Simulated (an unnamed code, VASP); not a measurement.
## In2Ga3P5: VASP beside the unnamed code

```
CELL_PARAMETERS angstrom
0.00016 -4.03000 -0.00027
4.03014 -0.00016 -0.00012
-2.01697 2.01445 14.18089
ATOMIC_POSITIONS crystal
In 0.39831 0.39836 0.79686
In 0.60196 0.60175 0.20314
Ga 0.79690 0.79692 0.59382
Ga 0.99995 0.00011 0.00000
Ga 0.20285 0.20297 0.40617
P 0.34335 0.84324 0.68670
P 0.95340 0.45355 0.90699
P 0.54650 0.04663 0.09301
P 0.15698 0.65653 0.31331
P 0.74980 0.24996 0.50000
```

Change from the starting cell: cell x1, atoms moved at random (sigma 0.1 Å) and cell strained at random (1.5 %), then relaxed without symmetry.

Alike in both runs: functional PBE; k mesh 4 × 4 × 4; occupations gaussian, width 0.1 eV; no spin polarisation.

The unnamed code relaxed the structure, and its values are those at the end. VASP's run is a single point on that final structure, the one shown.

|  | VASP | unnamed code |
| --- | --- | --- |
| version | VASP 6.6.1 | unnamed code |
| potentials or method | VASP PAW PBE potentials, release 64 (In_d, Ga_d, P) | scalar-relativistic, plane waves, PAW |
| plane-wave cutoff (eV) | 520 | 420 |
| valence electrons in the cell | 90 | 90 |

|  | VASP | unnamed code | unnamed code less VASP |
| --- | --- | --- | --- |
| gap on the k mesh at the Fermi level (eV) | 0.88 | 0.89 | +0.004 |
| least direct gap on the mesh (eV) | 0.88 | 0.89 | +0.004 |
| pressure (GPa) | 0.0 | 0.0 | +0.04 |

How long it took:

|  | VASP | unnamed code |
| --- | --- | --- |
| wall time | not given | 81 s |
| run on | 1 core | 4 threads |
| processor | Intel Xeon 8259CL | Arm Neoverse V2 |
| launch command | `mpirun -np 1 vasp_std > vasp.out` | `dft run input.yaml --threads 4 --pin off --max-ram 8192MiB --backend cpu --events-out ev --progress --plain --runs-dir out` |

Each run was timed once on a shared host, so it is rough. The unnamed code's time covers its whole relaxation, of 6 steps. The unnamed code was a development build.
